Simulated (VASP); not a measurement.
# ZnCd7S8 (P3m1) in VASP: a series of runs

Runs on ZnCd7S8. Level: PBEsol. Tasks: single point, relaxation of cell and atoms.

All numbers are computed with VASP 6.6.1; they aren't measurements. Logs are shortened: lines on timing, memory, paths and dates and some standing lists are left out, and cuts for length are marked.

## (1) The cell of the first run

The structure is trigonal, space group P3m1 (No. 156). Conventional cell: a = 8.159 Å, b = 8.159 Å, c = 6.646 Å, α = 90.00°, β = 90.00°, γ = 120.00°. Within 3.1 Å of Zn (site symmetry 3m) lie 4 S at 2.34 to 2.35 Å. Within 3.3 Å of Cd (site symmetry m) lie 4 S at 2.51 to 2.54 Å. Cd (site symmetry m) has 4 S at 2.51 to 2.53 Å within 3.3 Å. Within 3.3 Å of Cd (site symmetry 3m) lie 4 S at 2.50 to 2.52 Å. Within 3.1 Å of S (site symmetry 3m) lie 1 Zn at 2.34 Å and 3 Cd at 2.52 Å. S (site symmetry m) has 4 Cd at 2.50 to 2.52 Å within 3.3 Å. S (site symmetry m) has 1 Zn at 2.35 Å and 3 Cd at 2.53 to 2.54 Å within 3.1 Å. Within 3.3 Å of S (site symmetry 3m) lie 4 Cd at 2.51 to 2.52 Å.

## (2) Single point, PBEsol

File INCAR:

```
PREC = Accurate ; ENCUT = 500
EDIFF = 1E-6 ; ISMEAR = 0
SIGMA = 0.02 ; LREAL = F
LASPH = T ; NELM = 120
ALGO = Normal ; ISIF = 2
LWAVE = F ; LCHARG = F
GGA = PS ; NBANDS = 86
GGA_COMPAT = F
```

File KPOINTS:

```
regular mesh
0
Gamma
  4 6 6
```

File POSCAR:

```
ZnCd7S8
1.0
    0.0000000000      0.0000000000     -6.6457370848
    4.0792941635      7.0655447502      0.0000000000
    4.0792941635     -7.0655447502      0.0000000000
Zn Cd S
1 7 8
Direct
    0.0015828154      0.1666666667      0.3333333333
    0.0015798820      0.1688323903      0.8344161952
    0.0015798820      0.6655838048      0.3311676097
    0.0015798820      0.6655838048      0.8344161952
    0.4982501581      0.3297391365      0.6594782731
    0.4982501581      0.3297391365      0.1702608635
    0.5032901947      0.8333333333      0.6666666667
    0.4982501581      0.8405217269      0.1702608635
    0.6499018323      0.1666666667      0.3333333333
    0.6222171757      0.1695429985      0.8347714992
    0.6222171757      0.6652285008      0.3304570015
    0.6222171757      0.6652285008      0.8347714992
    0.1180980318      0.3239841758      0.6479683516
    0.1180980318      0.3239841758      0.1760158242
    0.1247894148      0.8333333333      0.6666666667
    0.1180980318      0.8520316484      0.1760158242
```

Potentials or basis: VASP PAW PBE potentials, release 64 (Zn, Cd, S).

The run is started by

```bash
cat potpaw_PBE.64/Zn/POTCAR potpaw_PBE.64/Cd/POTCAR potpaw_PBE.64/S/POTCAR > POTCAR
mpirun -np 1 vasp_std > vasp.out
```

OUTCAR:

```text
PREC = Accurate
   ENCUT = 500
   EDIFF = 1E-6
   ISMEAR = 0
   LREAL = F
   LASPH = T
   NELM = 120
   ISIF = 2
   GGA = PS

 ion  position               nearest neighbor table
   1  0.002  0.167  0.333-   9 2.34  14 2.35  13 2.35  16 2.35
   2  0.002  0.169  0.834-  15 2.51  10 2.52  14 2.54  13 2.54
   3  0.002  0.666  0.331-  15 2.51  11 2.52  14 2.54  16 2.54
   4  0.002  0.666  0.834-  15 2.51  12 2.52  13 2.54  16 2.54
   5  0.498  0.330  0.659-  10 2.51  12 2.51   9 2.52  13 2.53
   6  0.498  0.330  0.170-  10 2.51  11 2.51   9 2.52  14 2.53
[... 8 lines left out ...]
  15  0.125  0.833  0.667-   4 2.51   3 2.51   2 2.51   7 2.52
  16  0.118  0.852  0.176-   1 2.35   8 2.53   4 2.54   3 2.54

  LATTYP: Found a hexagonal cell.
 ALAT       =     8.1585883270
 C/A-ratio  =     0.8145694841

  Lattice vectors:

 A1 = (   4.0792941635,   7.0655447502,   0.0000000000)
 A2 = (   4.0792941635,  -7.0655447502,   0.0000000000)
 A3 = (   0.0000000000,   0.0000000000,  -6.6457370848)

Analysis of symmetry for initial positions (statically):
=====================================================================
 Subroutine PRICEL returns:
 Original cell was already a primitive cell.

 Routine SETGRP: Setting up the symmetry group for a
 hexagonal supercell.

 Subroutine GETGRP returns: Found  6 space group operations
 (whereof  2 operations were pure point group operations)
 out of a pool of 24 trial point group operations.

The static configuration has the point symmetry C_1h.
 The point group associated with its full space group is C_3v.

Analysis of symmetry for dynamics (positions and initial velocities):
=====================================================================
 Subroutine PRICEL returns:
 Original cell was already a primitive cell.

 Routine SETGRP: Setting up the symmetry group for a
 hexagonal supercell.

 Subroutine GETGRP returns: Found  6 space group operations
 (whereof  2 operations were pure point group operations)
 out of a pool of 24 trial point group operations.

The dynamic configuration has the point symmetry C_1h.
 The point group associated with its full space group is C_3v.

 Subroutine INISYM returns: Found  6 space group operations
 (whereof  2 operations are pure point group operations),
 and found     1 'primitive' translations

----------------------------------------------------------------------------------------

                                     Primitive cell
[... 123 lines left out ...]
   NFREE  =      0    steps in history (QN), initial steepest desc. (CG)
   ISIF   =      2    stress and relaxation
   ISYM   =      2    0-nonsym 1-usesym 2-fastsym
   POTIM  = 0.5000    time-step for ionic-motion
   TEBEG  =    0.0;   TEEND  =   0.0 temperature during run
   PSTRESS=    0.0 pullay stress
   NELECT =     144.0000    total number of electrons
   NUPDOWN=      -1.0000    fix difference up-down
   EMIN   =  10.00;   EMAX   =-10.00  energy-range for DOS
   EFERMI =   0.00;   METHOD = LEGACY
   ISMEAR =     0;   SIGMA  =   0.02  broadening in eV -4-tet -1-fermi 0-gaus
   EFERMI_NEDOS =   21; number of points for ismear=-14 and -15
   IALGO  =     38    algorithm
   IMIX   =      4    mixing-type and parameters
     AMIX     =   0.40;   BMIX     =  1.00
     AMIX_MAG =   1.60;   BMIX_MAG =  1.00
  volume/ion in A,a.u.               =      23.94       161.58
  Fermi-wavevector in a.u.,A,eV,Ry     =   1.181484  2.232680 18.992422  1.395904
  Thomas-Fermi vector in A             =   2.317756
   LORBIT       =      0    0 simple, 1 ext, 2 COOP (PROOUT), +10 PAW based schemes
   GGA     = PS    functional components
   LHFCALC =     F    Hartree Fock is set to
   AEXX    =    0.0000 exact exchange contribution
   IVDW    =     0    specifies the selected vdW correction
   LEPSILON=     F    determine dielectric tensor
   LRPA    =     F    only Hartree local field effects (RPA)
 non-spin polarized calculation
 Gauss-broadening in eV      SIGMA  =   0.02
  energy-cutoff  :      500.00
  volume of cell :      383.09
 maximum number of plane-waves:      9760
   NGX = 25   NGY = 29   NGZ = 29

 number of electron     144.0000027 magnetization

 Free energy of the ion-electron system (eV)
  ---------------------------------------------------
  ext. energy  EPLUGINS =         0.00000000
  ---------------------------------------------------
  free energy    TOTEN  =       -55.19481424 eV

  energy without entropy =      -55.19481424  energy(sigma->0) =      -55.19481424

 E-fermi :   1.4681     XC(G=0):  -9.4698

 val. band max:        1.3792857439   @ k =   0.0000   0.0000   0.0000
 cond. band min:       2.5465632745   @ k =   0.0000   0.0000   0.0000
 fundamental gap:      1.1672775306
 Fermi energy:         1.4680886982

 k-point     1 :       0.0000    0.0000    0.0000
  band No.  band energies     occupation
      1     -11.1683      2.00000
      2     -10.6994      2.00000
      3     -10.6254      2.00000
      4     -10.6254      2.00000
      5     -10.6238      2.00000
      6     -10.4847      2.00000
[... 2077 lines left out ...]
     83       6.6085      0.00000
     84       6.7762      0.00000
 [bands above 84 left out]

------------------------ aborting loop because EDIFF is reached ----------------------------------------

  FORCE on cell =-STRESS in cart. coord.  units (eV):
  Direction    XX          YY          ZZ          XY          YZ          ZX
  --------------------------------------------------------------------------------------
  -------------------------------------------------------------------------------------
  Total        0.9168115      0.9168115      0.9373296      0.0000000     -0.0000000      0.0000000
  in kB        3.8343062      3.8343062      3.9201174      0.0000000     -0.0000000      0.0000000
  external PRESSURE =       3.8629099 kB  Pullay stress =       0.0000000 kB

 VOLUME and BASIS-vectors are now :
 -----------------------------------------------------------------------------
  energy-cutoff  :      500.00
  volume of cell :      383.09
      direct lattice vectors                 reciprocal lattice vectors
     0.000000000  0.000000000 -6.645737085     0.000000000  0.000000000 -0.150472399
     4.079294164  7.065544750  0.000000000     0.122570224  0.070765952  0.000000000
     4.079294164 -7.065544750  0.000000000     0.122570224 -0.070765952  0.000000000

 POSITION                                       TOTAL-FORCE (eV/Angst)
 -----------------------------------------------------------------------------------
      2.03965     -1.17759     -0.01052         0.000000     -0.000000     -0.001307
      4.09255     -4.70271     -0.01050         0.003635      0.002098     -0.001938
      4.06604      2.36283     -0.01050        -0.003635      0.002098     -0.001938
      6.11894     -1.19289     -0.01050         0.000000     -0.004197     -0.001938
      4.03531     -2.32979     -3.31124        -0.001073      0.000620      0.004619
      2.03965      1.12680     -3.31124         0.000000     -0.001239      0.004619
[... 8 lines left out ...]
      6.11894      1.17759     -0.82932         0.000000     -0.000000     -0.000144
      4.19371      4.77642     -0.78485         0.019771      0.011415      0.008913
 -----------------------------------------------------------------------------------
    total drift:                                0.000007     -0.000010     -0.000530

  FREE ENERGIE OF THE ION-ELECTRON SYSTEM (eV)
  ---------------------------------------------------
  free  energy   TOTEN  =       -55.1948142363 eV

  energy  without entropy=      -55.1948142363  energy(sigma->0) =      -55.19481424
```

Run time: 11 min. Hardware: 1 thread of Intel Xeon Platinum 8488C (Sapphire Rapids), shared host; peak memory 0.76 GiB.

What came out:

```
Free energy            : -55.1948 eV
Pressure               : 0.4 GPa
Largest force          : 0.029 eV/Å
Band gap on the k mesh : 1.17 eV
```

Forces in eV/Å, atoms in the order of the input:
```
Zn   0.000  0.000 -0.001
Cd   0.004  0.002 -0.002
Cd  -0.004  0.002 -0.002
Cd   0.000 -0.004 -0.002
Cd  -0.001  0.001  0.005
Cd   0.000 -0.001  0.005
Cd   0.000  0.000 -0.001
Cd   0.001  0.001  0.005
S    0.000  0.000 -0.029
S    0.002  0.001 -0.001
S   -0.002  0.001 -0.001
S    0.000 -0.002 -0.001
S   -0.020  0.011  0.009
S    0.000 -0.023  0.009
S    0.000  0.000  0.000
S    0.020  0.011  0.009
```

Caveat: the PAW data sets were made with another functional, which shifts forces and pressure a little. A k mesh can miss the band edges.

## (3) Relaxation of cell and atoms, PBEsol

This run uses another cell than the first one, of 24.38 Å³/atom.

File INCAR:

```
PREC     = Accurate       # precision mode
ENCUT    = 500            # plane-wave cutoff, eV
EDIFF    = 1E-7           # SCF threshold, eV
ISMEAR   = 0              # smearing method
SIGMA    = 0.1            # smearing width, eV
LREAL    = False          # projectors in reciprocal space
LASPH    = True           # aspherical terms in the spheres
NELM     = 120            # most SCF steps
ALGO     = Normal         # electronic algorithm
ISIF     = 3              # what is computed and relaxed
LWAVE    = False          # write WAVECAR
LCHARG   = False          # write CHGCAR
GGA      = PS             # functional
IBRION   = 2              # ionic algorithm
NSW      = 100            # ionic steps
EDIFFG   = -0.05          # ionic threshold
GGA_COMPAT= False        
NELMIN   = 4
```

File KPOINTS:

```
Automatic mesh
0
Gamma
  4 3 3
```

File POSCAR:

```
ZnCd7S8
1.0
    0.0000000000      0.0000000000     -6.6701763600
    4.1088365600      7.1167136800      0.0000000000
    4.1088365600     -7.1167136800      0.0000000000
Zn Cd S
1 7 8
Direct
    0.0000000000      0.1666666700      0.3333333300
    0.0000000000      0.1666666700      0.8333333300
    0.0000000000      0.6666666700      0.3333333300
    0.0000000000      0.6666666700      0.8333333300
    0.5000000000      0.3333333300      0.6666666700
    0.5000000000      0.3333333300      0.1666666700
    0.5000000000      0.8333333300      0.6666666700
    0.5000000000      0.8333333300      0.1666666700
    0.6250000000      0.1666666700      0.3333333300
    0.6250000000      0.1666666700      0.8333333300
    0.6250000000      0.6666666700      0.3333333300
    0.6250000000      0.6666666700      0.8333333300
    0.1250000000      0.3333333300      0.6666666700
    0.1250000000      0.3333333300      0.1666666700
    0.1250000000      0.8333333300      0.6666666700
    0.1250000000      0.8333333300      0.1666666700
```

Potentials or basis: VASP PAW PBE potentials, release 64 (Zn, Cd, S).

The run is started by

```bash
cat potpaw_PBE.64/Zn/POTCAR potpaw_PBE.64/Cd/POTCAR potpaw_PBE.64/S/POTCAR > POTCAR
mpirun -np 1 vasp_std > vasp.out
```

OUTCAR:

```text
PREC = Accurate
   ENCUT = 500
   EDIFF = 1E-7
   ISMEAR = 0
   LREAL = False
   LASPH = True
   NELM = 120
   ISIF = 3
   GGA = PS
   IBRION = 2
   NSW = 100
   EDIFFG = -0.05
   NELMIN = 4

 ion  position               nearest neighbor table
   1  0.000  0.167  0.333-   9 2.50  14 2.51  13 2.51  16 2.51
   2  0.000  0.167  0.833-  10 2.50  13 2.51  14 2.51  15 2.51
   3  0.000  0.667  0.333-  11 2.50  16 2.51  15 2.51  14 2.51
   4  0.000  0.667  0.833-  12 2.50  15 2.51  13 2.51  16 2.51
   5  0.500  0.333  0.667-  13 2.50  10 2.51  12 2.51   9 2.51
   6  0.500  0.333  0.167-  14 2.50   9 2.51  11 2.51  10 2.51
[... 8 lines left out ...]
  15  0.125  0.833  0.667-   7 2.50   4 2.51   2 2.51   3 2.51
  16  0.125  0.833  0.167-   8 2.50   3 2.51   4 2.51   1 2.51

  LATTYP: Found a hexagonal cell.
 ALAT       =     8.2176731183
 C/A-ratio  =     0.8116867468

  Lattice vectors:

 A1 = (   4.1088365600,   7.1167136800,   0.0000000000)
 A2 = (   4.1088365600,  -7.1167136800,   0.0000000000)
 A3 = (   0.0000000000,   0.0000000000,  -6.6701763600)

Analysis of symmetry for initial positions (statically):
=====================================================================
 Subroutine PRICEL returns:
 Original cell was already a primitive cell.

 Routine SETGRP: Setting up the symmetry group for a
 hexagonal supercell.

 Subroutine GETGRP returns: Found  6 space group operations
 (whereof  2 operations were pure point group operations)
 out of a pool of 24 trial point group operations.

The static configuration has the point symmetry C_1h.
 The point group associated with its full space group is C_3v.

Analysis of symmetry for dynamics (positions and initial velocities):
=====================================================================
 Subroutine PRICEL returns:
 Original cell was already a primitive cell.

 Routine SETGRP: Setting up the symmetry group for a
 hexagonal supercell.

[... 144 lines left out ...]
   LHFCALC =     F    Hartree Fock is set to
   AEXX    =    0.0000 exact exchange contribution
   IVDW    =     0    specifies the selected vdW correction
   LEPSILON=     F    determine dielectric tensor
   LRPA    =     F    only Hartree local field effects (RPA)
 conjugate gradient relaxation of ions
 non-spin polarized calculation
 Gauss-broadening in eV      SIGMA  =   0.10
  energy-cutoff  :      500.00
  volume of cell :      390.09
 maximum number of plane-waves:      9943
 NGX is ok and might be reduce to    50
   NGX = 25   NGY = 29   NGZ = 29

--------------------------------------- Ionic step        1  -------------------------------------------

 number of electron     144.0000042 magnetization

 Free energy of the ion-electron system (eV)
  ---------------------------------------------------
  ext. energy  EPLUGINS =         0.00000000
  ---------------------------------------------------
  free energy    TOTEN  =       -54.84127922 eV

  energy without entropy =      -54.84127922  energy(sigma->0) =      -54.84127922

------------------------ aborting loop because EDIFF is reached ----------------------------------------

  FORCE on cell =-STRESS in cart. coord.  units (eV):
  Direction    XX          YY          ZZ          XY          YZ          ZX
  --------------------------------------------------------------------------------------
  -------------------------------------------------------------------------------------
  Total       -1.1985337     -1.1985337      0.3798404      0.0000000     -0.0000000      0.0000000
  in kB       -4.9226069     -4.9226069      1.5600771      0.0000000     -0.0000000      0.0000000
  external PRESSURE =      -2.7617122 kB  Pullay stress =       0.0000000 kB
[... 337 lines left out ...]
--------------------------------------- Ionic step        8  -------------------------------------------

 number of electron     144.0000024 magnetization

 Free energy of the ion-electron system (eV)
  ---------------------------------------------------
  ext. energy  EPLUGINS =         0.00000000
  ---------------------------------------------------
  free energy    TOTEN  =       -55.18627983 eV

  energy without entropy =      -55.18627983  energy(sigma->0) =      -55.18627983

 E-fermi :   1.8061     XC(G=0):  -9.4317

 val. band max:        1.3131887927   @ k =   0.0000   0.0000   0.0000
 cond. band min:       2.4584022190   @ k =   0.0000   0.0000   0.0000
 fundamental gap:      1.1452134263
 Fermi energy:         1.8061357220

 k-point     1 :       0.0000    0.0000    0.0000
  band No.  band energies     occupation
      1     -11.1866      2.00000
      2     -10.7222      2.00000
      3     -10.6533      2.00000
      4     -10.6485      2.00000
      5     -10.6485      2.00000
      6     -10.5163      2.00000
[... 859 lines left out ...]
     83       6.5450      0.00000
     84       6.7297      0.00000
 [bands above 84 left out]

------------------------ aborting loop because EDIFF is reached ----------------------------------------

  FORCE on cell =-STRESS in cart. coord.  units (eV):
  Direction    XX          YY          ZZ          XY          YZ          ZX
  --------------------------------------------------------------------------------------
  -------------------------------------------------------------------------------------
  Total       -0.1835090     -0.1835090     -0.4652658      0.0000000     -0.0000000      0.0000000
  in kB       -0.7614081     -0.7614081     -1.9304618      0.0000000     -0.0000000      0.0000000
  external PRESSURE =      -1.1510927 kB  Pullay stress =       0.0000000 kB
[... 31 lines left out ...]
  FREE ENERGIE OF THE ION-ELECTRON SYSTEM (eV)
  ---------------------------------------------------
  free  energy   TOTEN  =       -55.1862798339 eV

  energy  without entropy=      -55.1862798339  energy(sigma->0) =      -55.18627983

 reached required accuracy - stopping structural energy minimisation
```

Run time: 28 min. Hardware: 1 thread of Intel Xeon 6975P-C (Granite Rapids), shared host; peak memory 0.58 GiB.

What came out:

- Free energy: -55.1863 eV
- Relaxed volume: 24.13 Å³/atom
- Relaxed cell: a = 6.665 Å, b = 8.179 Å, c = 8.179 Å, α = 120.00°, β = 90.00°, γ = 90.00°
- Space group after relaxing (to 0.1 Å): P3m1 (No. 156)
- Energy gained by relaxing: 21.6 meV/atom
- Ionic steps: 8
- Pressure after relaxing: -0.1 GPa
- Largest force after relaxing: 0.048 eV/Å
- Band gap on the k mesh: 1.15 eV

Forces in eV/Å, atoms in the order of the input:
```
Zn   0.000  0.000 -0.020
Cd  -0.012 -0.007  0.036
Cd   0.012 -0.007  0.036
Cd   0.000  0.014  0.036
Cd   0.006 -0.003  0.001
Cd   0.000  0.007  0.001
Cd   0.000  0.000 -0.023
Cd  -0.006 -0.003  0.001
S    0.000  0.000 -0.048
S    0.024  0.014 -0.014
S   -0.024  0.014 -0.014
S    0.000 -0.027 -0.014
S   -0.013  0.007  0.006
S    0.000 -0.015  0.006
S    0.000  0.000  0.000
S    0.013  0.007  0.006
```

Stress tensor (GPa, compression positive):
```
-0.08  0.00  0.00
 0.00 -0.08  0.00
 0.00  0.00 -0.19
```

The path:
```tsv
step	energy change (eV)	largest force (eV/Å)	pressure (GPa)	volume (Å³)
1	0.0000	1.0377	-0.28	390.09
2	-0.1816	0.7514	-0.10	387.72
3	-0.2958	0.3499	0.37	383.90
4	-0.3287	0.1795	-0.22	387.06
5	-0.3292	0.1958	-0.16	386.70
6	-0.3412	0.0876	0.03	385.34
7	-0.3433	0.0706	0.17	384.46
8	-0.3450	0.0476	-0.12	386.15
```

Final structure:
```
CELL_PARAMETERS angstrom
0.00000 0.00000 -6.66522
4.08952 7.08326 0.00000
4.08952 -7.08326 0.00000
ATOMIC_POSITIONS crystal
Zn 0.99955 0.16667 0.33333
Cd 0.00276 0.16957 0.83479
Cd 0.00276 0.66521 0.33043
Cd 0.00276 0.66521 0.83479
Cd 0.49860 0.33006 0.66012
Cd 0.49860 0.33006 0.16994
Cd 0.50137 0.83333 0.66667
Cd 0.49860 0.83988 0.16994
S 0.64852 0.16667 0.33333
S 0.62258 0.16876 0.83438
S 0.62258 0.66562 0.33124
S 0.62258 0.66562 0.83438
S 0.11831 0.32376 0.64752
S 0.11831 0.32376 0.17624
S 0.12383 0.83333 0.66667
S 0.11831 0.85248 0.17624
```

Caveat: the PAW data sets were made with another functional, which shifts forces and pressure a little; the relaxation stopped at a loose force limit of 0.05 eV/Å, so its end isn't a converged minimum.

(Continued in part 2 of 2.)
